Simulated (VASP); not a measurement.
# B15As16H (a cell with a defect) in VASP: a series of runs

The runs below take B15As16H (a cell with a defect) through single point, with PBE, r2SCAN.

Program: VASP 6.6.1. These are calculated values, not measurements. Logs are shortened: lines on timing, memory, paths and dates and some standing lists are left out, and cuts for length are marked.

### Step 1. The cell of the first run

The cell holds a defect, 32 atoms: a = 8.330 Å, b = 8.330 Å, c = 8.330 Å, α = 109.47°, β = 109.47°, γ = 109.47°.

### Step 2. Single point, PBE

File INCAR:

```
SYSTEM = B15As16H
ALGO     = Normal         ! electronic algorithm
EDIFF    = 1E-6           ! SCF threshold, eV
ENCUT    = 420            ! plane-wave cutoff, eV
GGA      = PE             ! functional
GGA_COMPAT= .False.      
ISIF     = 2              ! what is computed and relaxed
ISMEAR   = 0              ! smearing method
LASPH    = .True.         ! aspherical terms in the spheres
LCHARG   = .True.         ! write CHGCAR
LELF     = .True.         ! ELF
LREAL    = Auto         
LVHAR    = .True.       
LWAVE    = .False.        ! write WAVECAR
NBANDS   = 85             ! bands
NELECT   = 128.0        
NELM     = 120            ! most SCF steps
PREC     = Accurate       ! precision mode
SIGMA    = 0.01           ! smearing width, eV
```

File KPOINTS:

```
Automatic mesh
0
Gamma
  1 1 1
  0.25 0.25 0.25
```

File POSCAR:

```
B15As16H
1.0
   -4.8093417967      4.8093417967     -4.8093417967
    4.8093417967      4.8093417967      4.8093417967
    4.8093417967     -4.8093417967     -4.8093417967
B As H
15 16 1
Direct
    0.0020013947     -0.0000638871      0.7510161587
   -0.0040069772      0.2470842067      0.4983448298
    0.0021539371      0.4997255301      0.2513980660
    0.0028031225      0.7462651101     -0.0023729451
    0.2493766855     -0.0056729881      0.4985852704
    0.2487645516      0.2468054315      0.2452323040
    0.2549692262      0.5002764110      0.0054714212
    0.2553728330      0.7544970496      0.7518717933
    0.5018602631      0.0002699085      0.2515008137
    0.5024399427      0.2531494591      0.0056269567
    0.5023333537      0.7543516128      0.5044865016
    0.7482551017      0.0008195630     -0.0022433357
    0.7564255480      0.2531724947      0.7517160590
    0.7563963780      0.5004102754      0.5044438001
    0.7482850966      0.7461097298      0.2520338107
   -0.0010695922     -0.0030514937     -0.0027578828
    0.0034170351      0.2498481442      0.7531554122
    0.0036421297      0.5020701026      0.5014055970
   -0.0007606542      0.7461966326      0.2485267979
    0.2520422425      0.0015506583      0.7533160197
    0.2315799912      0.2296706622      0.4809313872
    0.2520593066      0.5018472449      0.2527806844
    0.2536208043      0.7503192566      0.0016827063
    0.5040712322      0.0014908794      0.5013352712
    0.5038492441      0.2501078062      0.2528588782
    0.5012093153      0.4992141519     -0.0033650062
    0.5013519016      0.7453832385      0.7506509509
    0.7480332980     -0.0030761387      0.2484524144
    0.7523284319      0.2515086060      0.0015934593
    0.7474490949      0.4992900876      0.7506502051
    0.7521769480      0.7502134987      0.5027786723
    0.4130136688      0.4118551036      0.6614966005
```

Potentials or basis: VASP PAW PBE potentials, release 64 (B, As, H).

Started as:

```console
cat potpaw_PBE.64/B/POTCAR potpaw_PBE.64/As/POTCAR potpaw_PBE.64/H/POTCAR > POTCAR
mpirun -np 1 vasp_std > vasp.out
```

OUTCAR:

```text
SYSTEM = B15As16H
   EDIFF = 1E-6
   ENCUT = 420
   GGA = PE
   ISIF = 2
   ISMEAR = 0
   LASPH = .True.
   LREAL = Auto
   NELECT = 128.0
   NELM = 120
   PREC = Accurate

 ion  position               nearest neighbor table
   1  0.002  1.000  0.751-  16 2.07  17 2.07  20 2.07  31 2.08
   2  0.996  0.247  0.498-  21 2.06  28 2.08  17 2.09  18 2.09
   3  0.002  0.500  0.251-  19 2.07  18 2.07  22 2.07  29 2.08
   4  0.003  0.746  0.998-  23 2.07  30 2.08  16 2.10  19 2.10
   5  0.249  0.994  0.499-  21 2.06  19 2.08  24 2.09  20 2.10
   6  0.249  0.247  0.245-  21 2.06  16 2.08  22 2.10  25 2.10
[... 17 lines left out ...]
  24  0.504  0.001  0.501-  11 2.06   9 2.07   5 2.09  13 2.09
  25  0.504  0.250  0.253-  10 2.06   9 2.07  14 2.09   6 2.10
  26  0.501  0.499  0.997-  10 2.08   7 2.08  15 2.08
  27  0.501  0.745  0.751-   8 2.08  11 2.08  12 2.08
  28  0.748  0.997  0.248-   9 2.07   2 2.08  12 2.10  15 2.10
  29  0.752  0.252  0.002-  12 2.07   3 2.08  10 2.10  13 2.10
  30  0.747  0.499  0.751-  13 2.08  14 2.08   4 2.08
  31  0.752  0.750  0.503-  15 2.07   1 2.08  14 2.10  11 2.10
  32  0.413  0.412  0.661-  21 1.51

  LATTYP: Found a body centered cubic cell.
 ALAT       =     9.6186835934

  Lattice vectors:

 A1 = (  -4.8093417967,   4.8093417967,  -4.8093417967)
 A2 = (   4.8093417967,   4.8093417967,   4.8093417967)
 A3 = (   4.8093417967,  -4.8093417967,  -4.8093417967)

Analysis of symmetry for initial positions (statically):
=====================================================================
 Subroutine PRICEL returns:
 Original cell was already a primitive cell.

 Routine SETGRP: Setting up the symmetry group for a
 body centered cubic supercell.

 Subroutine GETGRP returns: Found  1 space group operations
 (whereof  1 operations were pure point group operations)
 out of a pool of 48 trial point group operations.

The static configuration has the point symmetry C_1 .

Analysis of symmetry for dynamics (positions and initial velocities):
=====================================================================
 Subroutine PRICEL returns:
 Original cell was already a primitive cell.

 Routine SETGRP: Setting up the symmetry group for a
 body centered cubic supercell.

 Subroutine GETGRP returns: Found  1 space group operations
 (whereof  1 operations were pure point group operations)
 out of a pool of 48 trial point group operations.

The dynamic configuration has the point symmetry C_1 .

 Subroutine INISYM returns: Found  1 space group operations
 (whereof  1 operations are pure point group operations),
 and found     1 'primitive' translations

----------------------------------------------------------------------------------------

                                     Primitive cell

  volume of cell :     444.9558

  direct lattice vectors                    reciprocal lattice vectors
    -4.809341797  4.809341797 -4.809341797     0.000000000  0.103964330 -0.103964330
     4.809341797  4.809341797  4.809341797     0.103964330  0.103964330  0.000000000
     4.809341797 -4.809341797 -4.809341797     0.103964330  0.000000000 -0.103964330

  length of vectors
     8.330024343  8.330024343  8.330024343     0.147027766  0.147027766  0.147027766

  position of ions in fractional coordinates (direct lattice)
     0.002001395  0.999936113  0.751016159
     0.995993023  0.247084207  0.498344830
     0.002153937  0.499725530  0.251398066
     0.002803122  0.746265110  0.997627055
     0.249376686  0.994327012  0.498585270
     0.248764552  0.246805432  0.245232304
[... 24 lines left out ...]
     0.752176948  0.750213499  0.502778672
     0.413013669  0.411855104  0.661496601

  ion indices of the primitive-cell ions
   primitive index   ion index
                 1           1
                 2           2
                 3           3
                 4           4
                 5           5
                 6           6
[... 24 lines left out ...]
                31          31
                32          32

[... 48 lines left out ...]
   PSTRESS=    0.0 pullay stress
   NELECT =     128.0000    total number of electrons
   NUPDOWN=      -1.0000    fix difference up-down
   EMIN   =  10.00;   EMAX   =-10.00  energy-range for DOS
   EFERMI =   0.00;   METHOD = LEGACY
   ISMEAR =     0;   SIGMA  =   0.01  broadening in eV -4-tet -1-fermi 0-gaus
   EFERMI_NEDOS =   21; number of points for ismear=-14 and -15
   IALGO  =     38    algorithm
   IMIX   =      4    mixing-type and parameters
     AMIX     =   0.40;   BMIX     =  1.00
     AMIX_MAG =   1.60;   BMIX_MAG =  1.00
  volume/ion in A,a.u.               =      13.90        93.83
  Fermi-wavevector in a.u.,A,eV,Ry     =   1.080702  2.042230 15.890465  1.167916
  Thomas-Fermi vector in A             =   2.216699
   LORBIT       =      0    0 simple, 1 ext, 2 COOP (PROOUT), +10 PAW based schemes
   GGA     = PE    functional components
   LHFCALC =     F    Hartree Fock is set to
   AEXX    =    0.0000 exact exchange contribution
   IVDW    =     0    specifies the selected vdW correction
   LEPSILON=     F    determine dielectric tensor
   LRPA    =     F    only Hartree local field effects (RPA)
 non-spin polarized calculation
 Gauss-broadening in eV      SIGMA  =   0.01
  energy-cutoff  :      420.00
  volume of cell :      444.96
 maximum number of plane-waves:      8676
 NGX is ok and might be reduce to    56

 number of electron     127.9999999 magnetization

 Free energy of the ion-electron system (eV)
  ---------------------------------------------------
  ext. energy  EPLUGINS =         0.00000000
  ---------------------------------------------------
  free energy    TOTEN  =      -162.58556492 eV

  energy without entropy =     -162.58556492  energy(sigma->0) =     -162.58556492

 E-fermi :   6.1330     XC(G=0): -10.4846

 val. band max:        6.0432311393   @ k =   0.2500   0.2500   0.2500
 cond. band min:       7.8978210574   @ k =   0.2500   0.2500   0.2500
 fundamental gap:      1.8545899181
 Fermi energy:         6.1329734685

 k-point     1 :       0.2500    0.2500    0.2500
  band No.  band energies     occupation
      1      -8.7028      2.00000
      2      -8.5360      2.00000
      3      -8.5340      2.00000
      4      -8.1639      2.00000
      5      -6.5728      2.00000
      6      -6.4275      2.00000
[... 68 lines left out ...]
     75       8.3275      0.00000
     76       8.4039      0.00000
 [bands above 76 left out]

------------------------ aborting loop because EDIFF is reached ----------------------------------------

  FORCE on cell =-STRESS in cart. coord.  units (eV):
  Direction    XX          YY          ZZ          XY          YZ          ZX
  --------------------------------------------------------------------------------------
  -------------------------------------------------------------------------------------
  Total       25.9455713     25.9372449     25.9799713     -0.8453445      0.8131675      0.8110942
  in kB       93.4236646     93.3936835     93.5475307     -3.0438792      2.9280174      2.9205523
  external PRESSURE =      93.4549596 kB  Pullay stress =       0.0000000 kB

 VOLUME and BASIS-vectors are now :
 -----------------------------------------------------------------------------
  energy-cutoff  :      420.00
  volume of cell :      444.96
      direct lattice vectors                 reciprocal lattice vectors
    -4.809341797  4.809341797 -4.809341797     0.000000000  0.103964330 -0.103964330
     4.809341797  4.809341797  4.809341797     0.103964330  0.103964330  0.000000000
     4.809341797 -4.809341797 -4.809341797     0.103964330  0.000000000 -0.103964330

 POSITION                                       TOTAL-FORCE (eV/Angst)
 -----------------------------------------------------------------------------------
      8.41130      1.20677      1.18752        -0.005926      0.006347      0.010934
     -1.20505      3.58167     -5.99847        -0.012914     -0.003690     -0.007442
      3.60205      1.20465      1.18393         0.001079     -0.000319     -0.001045
      8.37349     -1.19540     -1.22237         0.022100      0.002358     -0.000907
      5.98059      3.58353      1.18485        -0.003436     -0.015396      0.014250
      1.16998      1.20396     -1.18883        -0.001020      0.007845     -0.001743
[... 24 lines left out ...]
      2.40859      4.80747     -2.42748        -0.005731     -0.004960     -0.009114
      3.17579      0.78571     -3.18694         0.054247      0.053870     -0.053765
 -----------------------------------------------------------------------------------
    total drift:                               -0.003449      0.001657      0.011944

  FREE ENERGIE OF THE ION-ELECTRON SYSTEM (eV)
  ---------------------------------------------------
  free  energy   TOTEN  =      -162.5855649175 eV

  energy  without entropy=     -162.5855649175  energy(sigma->0) =     -162.58556492
```

It took 81 s on 1 thread of Intel Xeon 8259CL, shared host; peak memory 0.41 GiB.

Results:

| Item | Value |
| --- | --- |
| Free energy | -162.5856 eV |
| Largest force | 0.093 eV/Å |

Forces in eV/Å, atoms in the order of the input:
```
B   -0.006  0.006  0.011
B   -0.013 -0.004 -0.007
B    0.001  0.000 -0.001
B    0.022  0.002 -0.001
B   -0.003 -0.015  0.014
B   -0.001  0.008 -0.002
B    0.009 -0.005 -0.010
B    0.002 -0.020  0.015
B   -0.009 -0.018  0.004
B    0.001 -0.014 -0.007
B   -0.020  0.006  0.001
B   -0.015  0.003 -0.023
B   -0.009 -0.017 -0.007
B    0.001  0.000  0.008
B    0.009  0.020  0.003
As  -0.002  0.006  0.002
As   0.011  0.019  0.001
As   0.002 -0.011 -0.001
As  -0.015 -0.006 -0.009
As  -0.008  0.014 -0.006
As  -0.026 -0.021  0.021
As   0.005  0.001  0.002
As  -0.002 -0.004  0.006
As   0.022 -0.001  0.004
As  -0.003  0.005 -0.007
As  -0.031  0.030  0.026
As  -0.017 -0.020 -0.026
As   0.018  0.007  0.019
As   0.008  0.002  0.005
As   0.021 -0.024  0.030
As  -0.006 -0.005 -0.009
H    0.054  0.054 -0.054
```

Caveat: the k points lie up to 0.92 Å⁻¹ apart, too coarse for converged energies, forces and pressures; the cell carries a net charge on a neutralising background, which shifts energy and pressure; the cell is charged against a uniform background, so pressure and absolute levels hang on convention.

(Continued in part 2 of 2.)
